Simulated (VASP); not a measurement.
# Rb3N (P6/mmm) in VASP: single point with PBE

Aim: the single point of Rb3N with PBE.

Program: VASP 6.6.1. These are calculated values, not measurements. Logs are shortened: lines on timing, memory, paths and dates and some standing lists are left out, and cuts for length are marked.

## 1. The cell of the first run

It takes space group P6/mmm (No. 191, hexagonal). The conventional cell has a = 5.846 Å, b = 5.846 Å, c = 5.489 Å, α = 90.00°, β = 90.00°, γ = 120.00°. Within 4.4 Å of Rb (site symmetry -6m2) lie 3 N at 3.38 Å and 9 Rb at 3.38 to 4.35 Å. Within 3.6 Å of Rb (site symmetry 6/mmm) lie 2 N at 2.74 Å. Within 3.6 Å of N (site symmetry 6/mmm) lie 8 Rb at 2.74 to 3.38 Å.

The cell was generated, and may not be a known phase.

## 2. Single point, PBE

INCAR reads:

```
ALGO = Normal ; EDIFF = 1E-6
ENCUT = 600 ; GGA = PE
GGA_COMPAT = False ; ISIF = 2
ISMEAR = 0 ; LASPH = True
LCHARG = False ; LREAL = False
LWAVE = False ; NBANDS = 24
NELM = 120 ; PREC = Accurate
SIGMA = 0.15
```

KPOINTS reads:

```
k-points
0
Gamma
  3 3 3
```

POSCAR reads:

```
Rb3N
1.0
    5.8459358831     -0.0000000028      0.0000000000
   -2.9229679391      5.0627289851      0.0000000000
    0.0000000000      0.0000000000      5.4890670815
Rb N
3 1
Direct
    0.3333333333      0.6666666667      0.5000000000
    0.6666666667      0.3333333333      0.5000000000
    0.0000000000      0.0000000000      0.0000000000
    0.0000000000      0.0000000000      0.5000000000
```

Potentials or basis: VASP PAW PBE potentials, release 64 (Rb_sv, N).

Run with:

```console
$ cat potpaw_PBE.64/Rb_sv/POTCAR potpaw_PBE.64/N/POTCAR > POTCAR
$ mpirun -np 1 vasp_std > vasp.out
```

OUTCAR:

```text
EDIFF = 1E-6
   ENCUT = 600
   GGA = PE
   ISIF = 2
   ISMEAR = 0
   LASPH = True
   LREAL = False
   NELM = 120
   PREC = Accurate

 ion  position               nearest neighbor table
   1  0.333  0.667  0.500-   4 3.38   2 3.38   2 3.38   4 3.38   4 3.38   2 3.38   3 4.35   3 4.35
                             3 4.35   3 4.35   3 4.35   3 4.35
   2  0.667  0.333  0.500-   4 3.38   1 3.38   1 3.38   4 3.38   4 3.38   1 3.38   3 4.35   3 4.35
                             3 4.35   3 4.35   3 4.35   3 4.35
   3  0.000  0.000  0.000-   4 2.74   4 2.74   1 4.35   1 4.35   2 4.35   2 4.35   2 4.35   2 4.35
                             1 4.35   1 4.35   2 4.35   2 4.35   1 4.35   1 4.35
   4  0.000  0.000  0.500-   3 2.74   3 2.74   1 3.38   2 3.38   2 3.38   1 3.38   2 3.38   1 3.38

  LATTYP: Found a hexagonal cell.
 ALAT       =     5.8459358831
 C/A-ratio  =     0.9389543764

  Lattice vectors:

 A1 = (   5.8459358831,  -0.0000000028,   0.0000000000)
 A2 = (  -2.9229679391,   5.0627289851,   0.0000000000)
 A3 = (   0.0000000000,   0.0000000000,   5.4890670815)

Analysis of symmetry for initial positions (statically):
=====================================================================
 Subroutine PRICEL returns:
 Original cell was already a primitive cell.

 Routine SETGRP: Setting up the symmetry group for a
 hexagonal supercell.

 Subroutine GETGRP returns: Found 24 space group operations
 (whereof 24 operations were pure point group operations)
 out of a pool of 24 trial point group operations.

The static configuration has the point symmetry D_6h.

Analysis of symmetry for dynamics (positions and initial velocities):
=====================================================================
 Subroutine PRICEL returns:
 Original cell was already a primitive cell.

 Routine SETGRP: Setting up the symmetry group for a
 hexagonal supercell.

 Subroutine GETGRP returns: Found 24 space group operations
 (whereof 24 operations were pure point group operations)
 out of a pool of 24 trial point group operations.

The dynamic configuration has the point symmetry D_6h.

 Subroutine INISYM returns: Found 24 space group operations
 (whereof 24 operations are pure point group operations),
 and found     1 'primitive' translations

----------------------------------------------------------------------------------------

                                     Primitive cell

  volume of cell :     162.4566

  direct lattice vectors                    reciprocal lattice vectors
     5.845935883 -0.000000003  0.000000000     0.171059009  0.098760965  0.000000000
    -2.922967939  5.062728985  0.000000000     0.000000000  0.197521930  0.000000000
     0.000000000  0.000000000  5.489067082     0.000000000  0.000000000  0.182180320

  length of vectors
     5.845935883  5.845935883  5.489067082     0.197521930  0.197521930  0.182180320

  position of ions in fractional coordinates (direct lattice)
     0.333333333  0.666666667  0.500000000
     0.666666667  0.333333333  0.500000000
     0.000000000  0.000000000  0.000000000
     0.000000000  0.000000000  0.500000000

  ion indices of the primitive-cell ions
   primitive index   ion index
                 1           1
                 2           2
                 3           3
                 4           4

----------------------------------------------------------------------------------------

 KPOINTS: k-points

Automatic generation of k-mesh.
 Grid dimensions read from file:
 generate k-points for:    3    3    3

 Generating k-lattice:

  Cartesian coordinates                     Fractional coordinates (reciprocal lattice)
     0.057019670  0.032920322  0.000000000     0.333333333  0.000000000  0.000000000
     0.000000000  0.065840643  0.000000000    -0.000000000  0.333333333  0.000000000
     0.000000000  0.000000000  0.060726773     0.000000000  0.000000000  0.333333333

  Length of vectors
     0.065840643  0.065840643  0.060726773

  Shift w.r.t. Gamma in fractional coordinates (k-lattice)
     0.000000000  0.000000000  0.000000000

 Subroutine IBZKPT returns following result:
 ===========================================

 Found      6 irreducible k-points:

 Following reciprocal coordinates:
            Coordinates               Weight
  0.000000  0.000000  0.000000      1.000000
  0.333333  0.000000  0.000000      6.000000
  0.333333  0.333333  0.000000      2.000000
  0.000000  0.000000  0.333333      2.000000
  0.333333  0.000000  0.333333     12.000000
  0.333333  0.333333  0.333333      4.000000
   k-points           NKPTS =      6   k-points in BZ     NKDIM =      6   number of bands    NBANDS=     24
   number of dos      NEDOS =    301   number of ions     NIONS =      4
   total plane-waves  NPLWV = 110592
   dimension x,y,z NGX =    48 NGY =   48 NGZ =   48
   dimension x,y,z NGXF=    96 NGYF=   96 NGZF=   96
   ions per type =               3   1
   NGX,Y,Z   is equivalent  to a cutoff of  13.65, 13.65, 14.54 a.u.
   NGXF,Y,Z  is equivalent  to a cutoff of  27.30, 27.30, 29.08 a.u.
 SYSTEM =  unknown system
   PREC   = accura    normal or accurate (medium, high low for compatibility)
   ISTART =      0    job   : 0-new  1-cont  2-samecut
   ICHARG =      2    charge: 1-file 2-atom 10-const
   ISPIN  =      1    spin polarized calculation?
   LNONCOLLINEAR =      F non collinear calculations
   LSORBIT =      F    spin-orbit coupling
   LASPH  =      T    aspherical Exc in radial PAW
   ENCUT  =  600.0 eV  44.10 Ry    6.64 a.u.  11.68 11.68 10.96*2*pi/ulx,y,z
   NELM   =    120;   NELMIN=  2; NELMDL= -5     # of ELM steps
   EDIFF  = 0.1E-05   stopping-criterion for ELM
   LREAL  =      F    real-space projection
   EDIFFG = 0.1E-04   stopping-criterion for IOM
   NSW    =      0    number of steps for IOM
   IBRION =     -1    ionic relax: 0-MD 1-quasi-New 2-CG
   NFREE  =      0    steps in history (QN), initial steepest desc. (CG)
   ISIF   =      2    stress and relaxation
   ISYM   =      2    0-nonsym 1-usesym 2-fastsym
   POTIM  = 0.5000    time-step for ionic-motion
   TEBEG  =    0.0;   TEEND  =   0.0 temperature during run
   PSTRESS=    0.0 pullay stress
   NELECT =      32.0000    total number of electrons
   NUPDOWN=      -1.0000    fix difference up-down
   EMIN   =  10.00;   EMAX   =-10.00  energy-range for DOS
   EFERMI =   0.00;   METHOD = LEGACY
   ISMEAR =     0;   SIGMA  =   0.15  broadening in eV -4-tet -1-fermi 0-gaus
   EFERMI_NEDOS =   21; number of points for ismear=-14 and -15
   IALGO  =     38    algorithm
   IMIX   =      4    mixing-type and parameters
     AMIX     =   0.40;   BMIX     =  1.00
     AMIX_MAG =   1.60;   BMIX_MAG =  1.00
  volume/ion in A,a.u.               =      40.61       274.08
  Fermi-wavevector in a.u.,A,eV,Ry     =   0.952531  1.800022 12.344771  0.907315
  Thomas-Fermi vector in A             =   2.081102
   LORBIT       =      0    0 simple, 1 ext, 2 COOP (PROOUT), +10 PAW based schemes
   GGA     = PE    functional components
   LHFCALC =     F    Hartree Fock is set to
   AEXX    =    0.0000 exact exchange contribution
   IVDW    =     0    specifies the selected vdW correction
   LEPSILON=     F    determine dielectric tensor
   LRPA    =     F    only Hartree local field effects (RPA)
 non-spin polarized calculation
 Gauss-broadening in eV      SIGMA  =   0.15
  energy-cutoff  :      600.00
  volume of cell :      162.46
 maximum number of plane-waves:      5428
 NGX is ok and might be reduce to    48

 number of electron      32.0000001 magnetization

 Free energy of the ion-electron system (eV)
  ---------------------------------------------------
  ext. energy  EPLUGINS =         0.00000000
  ---------------------------------------------------
  free energy    TOTEN  =        -8.57642487 eV

  energy without entropy =       -8.54346005  energy(sigma->0) =       -8.55994246

 E-fermi :   1.1306     XC(G=0):  -7.0705

 val. band max:        1.0553756458   @ k =   0.3333   0.0000   0.0000
 cond. band min:       1.2050076285   @ k =   0.3333   0.3333   0.0000
 fundamental gap:      0.1496319827
 Fermi energy:         1.1306411848

 k-point     1 :       0.0000    0.0000    0.0000
  band No.  band energies     occupation
      1     -27.4951      2.00000
      2     -27.2569      2.00000
      3     -26.3006      2.00000
      4     -11.9235      2.00000
      5     -11.9235      2.00000
      6     -11.7242      2.00000
      7     -11.4029      2.00000
      8     -11.0485      2.00000
      9     -11.0485      2.00000
     10     -10.5575      2.00000
     11     -10.5575      2.00000
     12     -10.2792      2.00000
     13     -10.1463      2.00000
     14      -0.2333      2.00000
     15       0.5848      2.00000
     16       0.5848      2.00000
     17       1.2827      0.15160
     18       4.1469      0.00000
     19       4.1469      0.00000
     20       4.2423      0.00000
     21       4.3836      0.00000
     22       4.8860      0.00000
     23       4.8860      0.00000
     24       5.4684      0.00000

 k-point     2 :       0.3333    0.0000    0.0000
  band No.  band energies     occupation
      1     -27.4457      2.00000
      2     -27.3083      2.00000
      3     -26.3006      2.00000
      4     -12.0032      2.00000
      5     -11.8408      2.00000
      6     -11.6517      2.00000
      7     -11.4696      2.00000
      8     -11.2142      2.00000
      9     -10.9420      2.00000
     10     -10.5955      2.00000
     11     -10.5703      2.00000
     12     -10.2909      2.00000
     13     -10.0150      2.00000
     14       0.0093      2.00000
     15       0.6836      1.99998
     16       1.0554      1.52205
     17       1.2383      0.31013
     18       2.2798      0.00000
     19       4.0230      0.00000
     20       4.4268      0.00000
     21       4.5323      0.00000
     22       4.6363      0.00000
     23       5.3241      0.00000
     24       5.4032      0.00000

 k-point     3 :       0.3333    0.3333    0.0000
  band No.  band energies     occupation
      1     -27.3775      2.00000
      2     -27.3775      2.00000
      3     -26.3006      2.00000
      4     -12.1388      2.00000
      5     -11.5589      2.00000
      6     -11.5589      2.00000
      7     -11.4990      2.00000
      8     -11.4990      2.00000
      9     -10.8564      2.00000
     10     -10.5847      2.00000
     11     -10.5847      2.00000
     12     -10.2977      2.00000
     13     -10.0164      2.00000
     14       0.4689      2.00000
     15       0.4689      2.00000
     16       1.2050      0.48322
     17       1.8165      0.00000
     18       1.8165      0.00000
     19       3.2827      0.00000
     20       4.3122      0.00000
     21       4.3122      0.00000
     22       4.5282      0.00000
     23       4.6976      0.00000
     24       5.2762      0.00000

 k-point     4 :       0.0000    0.0000    0.3333
  band No.  band energies     occupation
      1     -27.4945      2.00000
      2     -27.2566      2.00000
      3     -26.2998      2.00000
      4     -11.9213      2.00000
      5     -11.9213      2.00000
      6     -11.7388      2.00000
      7     -11.4156      2.00000
      8     -11.0899      2.00000
      9     -11.0304      2.00000
     10     -11.0304      2.00000
     11     -10.5739      2.00000
     12     -10.5739      2.00000
     13      -9.1091      2.00000
     14       0.0653      2.00000
     15       0.4451      2.00000
     16       0.4451      2.00000
     17       0.9290      1.94275
     18       3.0940      0.00000
     19       3.2402      0.00000
     20       3.2402      0.00000
     21       5.3867      0.00000
     22       5.7823      0.00000
     23       5.8087      0.00000
     24       5.8087      0.00000

 k-point     5 :       0.3333    0.0000    0.3333
  band No.  band energies     occupation
      1     -27.4452      2.00000
      2     -27.3080      2.00000
      3     -26.2996      2.00000
      4     -11.9957      2.00000
      5     -11.8759      2.00000
      6     -11.6802      2.00000
      7     -11.4857      2.00000
      8     -11.2962      2.00000
      9     -10.9366      2.00000
     10     -10.8688      2.00000
     11     -10.5806      2.00000
     12     -10.5786      2.00000
     13      -9.0800      2.00000
     14       0.0820      2.00000
     15       0.2836      2.00000
     16       0.5460      2.00000
     17       1.5147      0.00029
     18       2.5522      0.00000
     19       3.3308      0.00000
     20       4.0748      0.00000
     21       4.4411      0.00000
     22       5.3115      0.00000
     23       5.4963      0.00000
     24       5.6030      0.00000

 k-point     6 :       0.3333    0.3333    0.3333
  band No.  band energies     occupation
      1     -27.3772      2.00000
      2     -27.3772      2.00000
      3     -26.2995      2.00000
      4     -12.1822      2.00000
      5     -11.5876      2.00000
      6     -11.5876      2.00000
      7     -11.4884      2.00000
      8     -11.4884      2.00000
      9     -10.9516      2.00000
     10     -10.8558      2.00000
     11     -10.5788      2.00000
     12     -10.5788      2.00000
     13      -9.0769      2.00000
     14       0.2723      2.00000
     15       0.4229      2.00000
     16       0.4229      2.00000
     17       2.2010      0.00000
     18       2.2010      0.00000
     19       2.8322      0.00000
     20       4.2441      0.00000
     21       4.2441      0.00000
     22       4.6156      0.00000
     23       5.5821      0.00000
     24       5.5821      0.00000

------------------------ aborting loop because EDIFF is reached ----------------------------------------

  FORCE on cell =-STRESS in cart. coord.  units (eV):
  Direction    XX          YY          ZZ          XY          YZ          ZX
  --------------------------------------------------------------------------------------
  -------------------------------------------------------------------------------------
  Total       -0.1040141     -0.1040141      0.5950878     -0.0000000     -0.0000000      0.0000000
  in kB       -1.0258070     -1.0258070      5.8688684     -0.0000000     -0.0000000      0.0000000
  external PRESSURE =       1.2724181 kB  Pullay stress =       0.0000000 kB

 VOLUME and BASIS-vectors are now :
 -----------------------------------------------------------------------------
  energy-cutoff  :      600.00
  volume of cell :      162.46
      direct lattice vectors                 reciprocal lattice vectors
     5.845935883 -0.000000003  0.000000000     0.171059009  0.098760965  0.000000000
    -2.922967939  5.062728985  0.000000000     0.000000000  0.197521930  0.000000000
     0.000000000  0.000000000  5.489067082     0.000000000  0.000000000  0.182180320

 POSITION                                       TOTAL-FORCE (eV/Angst)
 -----------------------------------------------------------------------------------
      0.00000      3.37515      2.74453         0.000000     -0.000000      0.000000
      2.92297      1.68758      2.74453        -0.000000      0.000000      0.000000
      0.00000      0.00000      0.00000        -0.000000      0.000000      0.000000
      0.00000      0.00000      2.74453        -0.000000      0.000000      0.000000
 -----------------------------------------------------------------------------------
    total drift:                               -0.000000      0.000000     -0.000000

  FREE ENERGIE OF THE ION-ELECTRON SYSTEM (eV)
  ---------------------------------------------------
  free  energy   TOTEN  =        -8.5764248709 eV

  energy  without entropy=       -8.5434600452  energy(sigma->0) =       -8.55994246
```

It used 48 s of CPU time on 1 thread of Intel(R) Xeon(R) Processor (Emerald Rapids) (shared host).

What came out:

```yaml
Free_energy: -8.5764 eV
Pressure: 0.1 GPa
Band_gap_on_the_k_mesh: zero (bands 16 and 17 overlap by 0.28 eV)
```

Stress tensor (GPa, compression positive):
```
-0.10  0.00  0.00
 0.00 -0.10  0.00
 0.00  0.00  0.59
```

Caveat: the k points lie up to 0.41 Å⁻¹ apart; semilocal functionals underestimate gaps, and a narrow one can read as zero.

The gap in the log of VASP goes by the Fermi energy; the results here count the filled bands.